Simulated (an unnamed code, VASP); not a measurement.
AlN: VASP beside the unnamed code

```
Al N
1.0
     0.00000    2.18869    2.18869
     2.18869    0.00000    2.18869
     2.18869    2.18869    0.00000
Al N
1 1
Direct
  0.00000 0.00000 0.00000
  0.25000 0.25000 0.25000
```

Alike in both runs: task single point; functional PBEsol; k mesh 12 × 12 × 12; no spin polarisation.

```csv
,VASP,unnamed code
version,VASP 6.6.1,unnamed code
potentials or method,"VASP PAW PBE potentials, release 64 (Al, N)","scalar-relativistic, plane waves, PAW"
plane-wave cutoff (eV),600,420
occupations,"gaussian, width 0.01 eV",fixed
valence electrons in the cell,8,8
```

The unnamed code gave:

```
gap on the k mesh at the Fermi level (eV) : 3.19
least direct gap on the mesh (eV)         : 4.06
pressure (GPa)                            : 0.0
```

Q: Which values does VASP return?

A: gap on the k mesh at the Fermi level (eV): 3.18; least direct gap on the mesh (eV): 4.08; pressure (GPa): -0.1.

VASP's potentials were made for PBE, not for PBEsol, and the unnamed code warns of the same on its side.

Time and hardware:

- unnamed code: 0.82 s of wall time on 4 threads of an AMD EPYC 7R43 (Zen 3), started by `dft run input.yaml --threads 4 --pin off --max-ram 10240MiB --backend cpu --events-out ev --progress --plain --runs-dir out`.

Each run was timed once on a shared host, so it is rough. A time includes anything else that the run computed. The unnamed code was a development build. These times show the scale of the cost.
